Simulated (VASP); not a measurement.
Input of a VASP 6.6.1 run:

The input INCAR:

```
SYSTEM = Ni
ALGO     = Normal         ! electronic algorithm
EDIFF    = 1E-6           ! SCF threshold, eV
ENCUT    = 520            ! plane-wave cutoff, eV
GGA      = PE             ! functional
ISIF     = 2              ! what is computed and relaxed
ISMEAR   = -1             ! smearing method
LASPH    = .TRUE.         ! aspherical terms in the spheres
LCHARG   = .FALSE.        ! write CHGCAR
LREAL    = .FALSE.        ! projectors in reciprocal space
LWAVE    = .FALSE.        ! write WAVECAR
NBANDS   = 11             ! bands
NELM     = 60             ! most SCF steps
PREC     = Accurate       ! precision mode
SIGMA    = 0.1            ! smearing width, eV
```

Contents of KPOINTS:

```
k-points
0
G
  15 15 15
  0 0 0
```

POSCAR

```
Ni
1.0
    0.0000000000      1.7572466595      1.7572466595
    1.7572466595      0.0000000000      1.7572466595
    1.7572466595      1.7572466595      0.0000000000
Ni
1
Direct
    0.0000000000      0.0000000000      0.0000000000
```

Potentials or basis: VASP PAW PBE potentials, release 64 (Ni).

The run is started by

```bash
$ cat potpaw_PBE.64/Ni/POTCAR > POTCAR
$ mpirun -np 1 vasp_std > vasp.out
```

**Question.** Predict the pressure.

**Answer.** 0.0 GPa.

**Question.** Predict the band gap on the k mesh.

**Answer.** Zero (band 5 reaches 9.38 eV, above the bottom of band 6 at 8.43 eV).

Caveat: the run has no spin polarisation. Spin polarisation is off, so any magnetic state and its effect on volume and gap are missing.

Timing: the PBE single point behind this took 5.3 s of wall time on one MPI rank of Intel Xeon 6975P-C (Granite Rapids). The host was shared with other jobs, which can slow a run.
